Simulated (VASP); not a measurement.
Input of a VASP 6.6.1 run:

INCAR

```
  ALGO = Normal
  DIPOL = 0.5 0.5 0.297
  EDIFF = 1E-7
  ENCUT = 520
  GGA = PE
  IDIPOL = 3
  ISIF = 2
  ISMEAR = 0
  ISPIN = 2
  IVDW = 12
  LASPH = True
  LCHARG = False
  LDIPOL = True
  LORBIT = 11
  LREAL = False
  LWAVE = False
  MAGMOM = 0 0 3
  NBANDS = 18
  NELM = 150
  PREC = Accurate
  SIGMA = 0.1
```

Contents of KPOINTS:

```
k-points
0
Gamma
  9 9 1
```

Contents of POSCAR:

```
Si2N
1.0
    3.8472023606      0.0000000000      0.0000000000
   -1.9236011803      3.3317749778      0.0000000000
    0.0000000000      0.0000000000     15.9723485690
Si N
2 1
Direct
    0.3333333333      0.6666666667      0.2800056954
    0.6666666667      0.3333333333      0.2504328016
    0.6666666667      1.3333333333      0.3595207788
```

Potentials or basis: VASP PAW PBE potentials, release 64 (Si, N).

Command:

```sh
$ cat potpaw_PBE.64/Si/POTCAR potpaw_PBE.64/N/POTCAR > POTCAR
$ mpirun -np 1 vasp_std > vasp.out
```

Question: Predict the largest force.

Answer: 0.971 eV/Å.

Question: Estimate the net moment.

Answer: 0.84 μB per cell.

Question: What does it give for the dispersion energy per atom?

Answer: -0.137 eV.

Forces in eV/Å, atoms in the order of the input:
```
Si   0.000  0.000  0.919
Si   0.000  0.000 -0.971
N    0.000  0.000  0.052
```

Cost: the PBE+D3(BJ) single point behind this (3 atoms in its input) needed 4.3 min of wall time on one MPI rank of Intel Xeon Platinum 8259CL (Skylake/Cascade Lake). The host was shared, so the time is rough.
